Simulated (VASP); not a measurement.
# Ti (P6/mmm) in VASP: a series of runs

Ti is run at these levels: PBE; tasks: single point.

Program: VASP 6.6.1. These are calculated values, not measurements. Logs are shortened: lines on timing, memory, paths and dates and some standing lists are left out, and cuts for length are marked.

## 1. The cell of the first run

The structure is hexagonal, space group P6/mmm (No. 191). Conventional cell: a = 4.259 Å, b = 4.259 Å, c = 2.945 Å, α = 90.00°, β = 90.00°, γ = 120.00°. Within 3.8 Å of Ti (site symmetry 6/mmm) lie 14 Ti at 2.87 to 2.94 Å. Within 3.2 Å of Ti (site symmetry -6m2) lie 11 Ti at 2.46 to 2.94 Å.

This isn't the form of Ti at room conditions, which is hcp.

## 2. Single point, PBE

Contents of INCAR:

```
PREC = Accurate
ENCUT = 520
EDIFF = 1E-6
ISMEAR = 0
SIGMA = 0.15
LREAL = F
LASPH = T
NELM = 80
ALGO = Fast
ISIF = 2
LWAVE = F
LCHARG = T
GGA = PE
LELF = T
LVHAR = T
NBANDS = 25
```

Contents of KPOINTS:

```
Automatic mesh
0
Gamma
  12 12 14
```

Contents of POSCAR:

```
Ti
1.0
    4.2586000000      0.0000000000      0.0000000000
   -2.1293000000      3.6880557846      0.0000000000
    0.0000000000      0.0000000000      2.9450000000
Ti
3
Direct
    0.0000000000      0.0000000000      0.0000000000
    0.3333333333      0.6666666667      0.5000000000
    0.6666666667      0.3333333333      0.5000000000
```

Potentials or basis: VASP PAW PBE potentials, release 64 (Ti_sv).

On the command line:

```
> cat potpaw_PBE.64/Ti_sv/POTCAR > POTCAR
> mpirun -np 1 vasp_std > vasp.out
```

OUTCAR:

```text
PREC = Accurate
   ENCUT = 520
   EDIFF = 1E-6
   ISMEAR = 0
   LREAL = F
   LASPH = T
   NELM = 80
   ISIF = 2
   GGA = PE

 ion  position               nearest neighbor table
   1  0.000  0.000  0.000-   2 2.87   3 2.87   2 2.87   3 2.87   3 2.87   3 2.87   2 2.87   2 2.87
                             3 2.87   3 2.87   2 2.87   2 2.87
   2  0.333  0.667  0.500-   3 2.46   3 2.46   3 2.46   1 2.87   1 2.87   1 2.87   1 2.87   1 2.87
                             1 2.87
   3  0.667  0.333  0.500-   2 2.46   2 2.46   2 2.46   1 2.87   1 2.87   1 2.87   1 2.87   1 2.87
                             1 2.87

  LATTYP: Found a hexagonal cell.
 ALAT       =     4.2586000000
 C/A-ratio  =     0.6915418213

  Lattice vectors:

 A1 = (   4.2586000000,   0.0000000000,   0.0000000000)
 A2 = (  -2.1293000000,   3.6880557846,   0.0000000000)
 A3 = (   0.0000000000,   0.0000000000,   2.9450000000)

Analysis of symmetry for initial positions (statically):
=====================================================================
 Subroutine PRICEL returns:
 Original cell was already a primitive cell.

 Routine SETGRP: Setting up the symmetry group for a
 hexagonal supercell.

 Subroutine GETGRP returns: Found 24 space group operations
 (whereof 24 operations were pure point group operations)
 out of a pool of 24 trial point group operations.

The static configuration has the point symmetry D_6h.

Analysis of symmetry for dynamics (positions and initial velocities):
=====================================================================
 Subroutine PRICEL returns:
 Original cell was already a primitive cell.

 Routine SETGRP: Setting up the symmetry group for a
 hexagonal supercell.

 Subroutine GETGRP returns: Found 24 space group operations
 (whereof 24 operations were pure point group operations)
 out of a pool of 24 trial point group operations.

The dynamic configuration has the point symmetry D_6h.

 Subroutine INISYM returns: Found 24 space group operations
 (whereof 24 operations are pure point group operations),
 and found     1 'primitive' translations

----------------------------------------------------------------------------------------

                                     Primitive cell

  volume of cell :      46.2540

  direct lattice vectors                    reciprocal lattice vectors
[... 81 lines left out ...]
   ISTART =      0    job   : 0-new  1-cont  2-samecut
   ICHARG =      2    charge: 1-file 2-atom 10-const
   ISPIN  =      1    spin polarized calculation?
   LNONCOLLINEAR =      F non collinear calculations
   LSORBIT =      F    spin-orbit coupling
   LASPH  =      T    aspherical Exc in radial PAW
   ENCUT  =  520.0 eV  38.22 Ry    6.18 a.u.   7.92  7.92  5.48*2*pi/ulx,y,z
   NELM   =     80;   NELMIN=  2; NELMDL= -5     # of ELM steps
   EDIFF  = 0.1E-05   stopping-criterion for ELM
   LREAL  =      F    real-space projection
   EDIFFG = 0.1E-04   stopping-criterion for IOM
   NSW    =      0    number of steps for IOM
   IBRION =     -1    ionic relax: 0-MD 1-quasi-New 2-CG
   NFREE  =      0    steps in history (QN), initial steepest desc. (CG)
   ISIF   =      2    stress and relaxation
   ISYM   =      2    0-nonsym 1-usesym 2-fastsym
   POTIM  = 0.5000    time-step for ionic-motion
   TEBEG  =    0.0;   TEEND  =   0.0 temperature during run
   PSTRESS=    0.0 pullay stress
   NELECT =      36.0000    total number of electrons
   NUPDOWN=      -1.0000    fix difference up-down
   EMIN   =  10.00;   EMAX   =-10.00  energy-range for DOS
   EFERMI =   0.00;   METHOD = LEGACY
   ISMEAR =     0;   SIGMA  =   0.15  broadening in eV -4-tet -1-fermi 0-gaus
   EFERMI_NEDOS =   21; number of points for ismear=-14 and -15
   IALGO  =     68    algorithm
   IMIX   =      4    mixing-type and parameters
     AMIX     =   0.40;   BMIX     =  1.00
     AMIX_MAG =   1.60;   BMIX_MAG =  1.00
  volume/ion in A,a.u.               =      15.42       104.05
  Fermi-wavevector in a.u.,A,eV,Ry     =   1.505887  2.845714 30.853883  2.267696
  Thomas-Fermi vector in A             =   2.616677
   LORBIT       =      0    0 simple, 1 ext, 2 COOP (PROOUT), +10 PAW based schemes
   GGA     = PE    functional components
   LHFCALC =     F    Hartree Fock is set to
   AEXX    =    0.0000 exact exchange contribution
   IVDW    =     0    specifies the selected vdW correction
   LEPSILON=     F    determine dielectric tensor
   LRPA    =     F    only Hartree local field effects (RPA)
 non-spin polarized calculation
 RMM-DIIS sequential band-by-band and
 Gauss-broadening in eV      SIGMA  =   0.15
  energy-cutoff  :      520.00
  volume of cell :       46.25
 maximum number of plane-waves:      1267
 NGX is ok and might be reduce to    32

 number of electron      35.9999998 magnetization

 Free energy of the ion-electron system (eV)
  ---------------------------------------------------
  ext. energy  EPLUGINS =         0.00000000
  ---------------------------------------------------
  free energy    TOTEN  =       -23.10417153 eV

  energy without entropy =      -23.07464156  energy(sigma->0) =      -23.08940655

 E-fermi :   9.5914     XC(G=0): -12.0560

 val. band max:        9.5783582525   @ k =   0.4167   0.0833   0.0000
 cond. band min:       9.5983829917   @ k =   0.2500   0.2500   0.2143
 fundamental gap:      0.0200247391
 Fermi energy:         9.5913759654

 k-point     1 :       0.0000    0.0000    0.0000
  band No.  band energies     occupation
      1     -47.2126      2.00000
      2     -46.8973      2.00000
      3     -46.5595      2.00000
      4     -23.5734      2.00000
      5     -23.5734      2.00000
      6     -23.5616      2.00000
[... 661 lines left out ...]
     24      12.0823      0.00000
     25      12.1322      0.00000

 [... further k-points ...]
[... 5 lines left out ...]
  --------------------------------------------------------------------------------------
  -------------------------------------------------------------------------------------
  Total        5.9017349      5.9017349      0.0105225      0.0000000     -0.0000000     -0.0000000
  in kB      204.4281262    204.4281263      0.3644845      0.0000000     -0.0000000     -0.0000000
  external PRESSURE =     136.4069123 kB  Pullay stress =       0.0000000 kB

 VOLUME and BASIS-vectors are now :
 -----------------------------------------------------------------------------
  energy-cutoff  :      520.00
  volume of cell :       46.25
      direct lattice vectors                 reciprocal lattice vectors
     4.258600000  0.000000000  0.000000000     0.234818955  0.135572787  0.000000000
    -2.129300000  3.688055785  0.000000000     0.000000000  0.271145573  0.000000000
     0.000000000  0.000000000  2.945000000     0.000000000  0.000000000  0.339558574

 POSITION                                       TOTAL-FORCE (eV/Angst)
 -----------------------------------------------------------------------------------
      0.00000      0.00000      0.00000        -0.000000      0.000000      0.000000
     -0.00000      2.45870      1.47250        -0.000000      0.000000      0.000000
      2.12930      1.22935      1.47250         0.000000      0.000000     -0.000000
 -----------------------------------------------------------------------------------
    total drift:                                0.000000      0.000000      0.000000

  FREE ENERGIE OF THE ION-ELECTRON SYSTEM (eV)
  ---------------------------------------------------
  free  energy   TOTEN  =       -23.1041715302 eV

  energy  without entropy=      -23.0746415625  energy(sigma->0) =      -23.08940655
```

OSZICAR:

```text
N       E                     dE             d eps       ncg     rms          rms(c)
DAV:   1     0.435077093651E+03    0.43508E+03   -0.18575E+04  7624   0.183E+03
DAV:   2     0.240049104705E+02   -0.41107E+03   -0.40392E+03  7670   0.522E+02
DAV:   3    -0.220973158642E+02   -0.46102E+02   -0.44804E+02 13820   0.150E+02
[... 43 lines left out ...]
RMM:  47    -0.231041722719E+02   -0.18284E-06   -0.15167E-05  5757   0.142E-02    0.128E-02
RMM:  48    -0.231041722526E+02    0.19340E-07   -0.13732E-05  5631   0.136E-02    0.134E-02
RMM:  49    -0.231041721958E+02    0.56811E-07   -0.12125E-05  5377   0.131E-02    0.138E-02
RMM:  50    -0.231041719032E+02    0.29259E-06   -0.10670E-05  5113   0.128E-02    0.142E-02
RMM:  51    -0.231041715302E+02    0.37296E-06   -0.95603E-06  6329   0.139E-02
   1 F= -.23104172E+02 E0= -.23089407E+02  d E =-.295300E-01
```

Run time: 13 min. Hardware: 1 thread of AMD EPYC 7R43 (Zen 3), shared host; peak memory 0.22 GiB.

What came out:

```
Free energy            : -23.1042 eV
Pressure               : 13.6 GPa
Band gap on the k mesh : zero (bands 18 and 19 overlap by 0.70 eV)
```

Stress tensor (GPa, compression positive):
```
20.44  0.00  0.00
 0.00 20.44  0.00
 0.00  0.00  0.04
```

Caveat: the stress differs along the axes, from 0 to 20 GPa.

## 3. Single point, PBE

This run uses another cell than the first one, of 17.49 Å³/atom.

Contents of INCAR:

```
SYSTEM = Ti
ALGO = Fast
EDIFF = 1E-6
ENCUT = 520
GGA = PE
ISIF = 2
ISMEAR = 0
LASPH = .True.
LCHARG = .False.
LREAL = .False.
LWAVE = .False.
NBANDS = 25
NELM = 80
PREC = Accurate
SIGMA = 0.15
```

Contents of KPOINTS:

```
k-points
0
Gamma
  12 12 14
  0 0 0
```

Contents of POSCAR:

```
Ti
1.0
    4.6249000000      0.0000000000      0.0000000000
   -2.3124500000      4.0052808900      0.0000000000
    0.0000000000      0.0000000000      2.8317615649
Ti
3
Direct
    0.0000000000      0.0000000000      0.0000000000
    0.3333333333      0.6666666667      0.5000000000
    0.6666666667      0.3333333333      0.5000000000
```

Potentials or basis: VASP PAW PBE potentials, release 64 (Ti_sv).

On the command line:

```
> cat potpaw_PBE.64/Ti_sv/POTCAR > POTCAR
> mpirun -np 1 vasp_std > vasp.out
```

It took 4.9 min on 1 thread of Intel Xeon 6975P-C (Granite Rapids), shared host; peak memory 0.28 GiB.

Results (log left out):

| Property | Result |
| --- | --- |
| Free energy | -23.5280 eV |
| Pressure | -3.0 GPa |
| Band gap on the k mesh | zero (bands 18 and 19 overlap by 0.24 eV) |

Stress tensor (GPa, compression positive):
```
-3.60  0.00  0.00
 0.00 -3.60  0.00
 0.00  0.00 -1.89
```

Levels at points of the mesh, in eV from the Fermi level:
| k point | band 16 | band 17 | band 18 | band 19 | band 20 | band 21 |
| --- | --- | --- | --- | --- | --- | --- |
| (0.00, 0.00, 0.00) | -0.70 | -0.60 | -0.60 | -0.07 | 0.63 | 1.27 |
| (0.50, 0.00, 0.00) | -0.38 | -0.37 | -0.34 | 0.07 | 0.49 | 1.02 |
| (0.00, 0.00, 0.50) | -1.67 | -1.54 | -1.54 | 1.02 | 1.02 | 1.24 |
| (0.50, 0.00, 0.50) | -1.10 | -0.65 | -0.55 | 0.38 | 0.83 | 0.91 |

Caveat: the cell stands under tension.

The gap in the log of VASP goes by the Fermi energy; the results here count the filled bands.